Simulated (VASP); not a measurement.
# ZrS2: single point with HSE06

The system is ZrS2.

```xyz
6
Lattice="6.1124 0.0000 0.0000 0.0000 6.1124 0.0000 0.0000 0.0000 3.7422" Properties=species:S:1:pos:R:3 pbc="T T T"
Zr    0.0000    0.0000    0.0000
Zr    3.0562    3.0562    1.8711
S     1.8488    1.8488    0.0000
S     1.2074    4.9050    1.8711
S     4.9050    1.2074    1.8711
S     4.2636    4.2636    0.0000
```

* Program: VASP 6.6.1
* Task: single point
* Functional: HSE06
* Potentials or basis: VASP PAW PBE potentials, release 64 (Zr_sv, S)
* Cutoff: 400 eV
* k mesh: 2 × 2 × 4
* Occupations: gaussian, width 0.001 eV
* Spin: no spin polarisation

| Property | Result |
| --- | --- |
| Pressure | -0.7 GPa |
| Largest force | 0.109 eV/Å |
| Band gap on the k mesh | 1.18 eV |

Forces in eV/Å, atoms in the order of the input:
```
Zr   0.000  0.000  0.000
Zr   0.000  0.000  0.000
S    0.077  0.077  0.000
S   -0.077  0.077  0.000
S    0.077 -0.077  0.000
S   -0.077 -0.077  0.000
```

Stress tensor (GPa, compression positive):
```
-0.69  0.00  0.00
 0.00 -0.69  0.00
 0.00  0.00 -0.79
```

Levels at points of the mesh, in eV from the valence-band top:
```
           k point  band 20  band 21  band 22  band 23  band 24  band 25  band 26  band 27  band 28  band 29
(0.00, 0.00, 0.00)    -1.86    -0.51    -0.37    -0.37     0.00     1.18     1.36     2.31     2.31     2.41
(0.50, 0.00, 0.00)    -2.98    -1.44    -1.44    -0.75    -0.75     1.95     1.95     2.99     2.99     3.66
(0.50, 0.50, 0.00)    -2.24    -1.20    -1.20    -1.20    -1.20     1.25     1.25     2.34     2.34     4.27
(0.00, 0.00, 0.50)    -3.02    -2.12    -2.12    -1.71    -1.71     2.92     2.92     3.52     3.52     3.71
(0.50, 0.00, 0.50)    -2.57    -2.21    -2.21    -1.03    -1.03     1.52     1.52     3.65     3.65     4.11
(0.50, 0.50, 0.50)    -2.99    -1.25    -1.25    -0.84    -0.84     2.39     2.39     2.88     2.89     3.66
```

Run time: 44 min on 1 thread of Intel Xeon 8259CL, on a shared host, peak memory 0.3 GiB.

Caveat: the k points lie up to 0.51 Å⁻¹ apart; the structure was generated, so it needn't be the stable form of ZrS2; the PAW data sets were made with another functional, which shifts forces and pressure a little. A k mesh can miss the band edges.
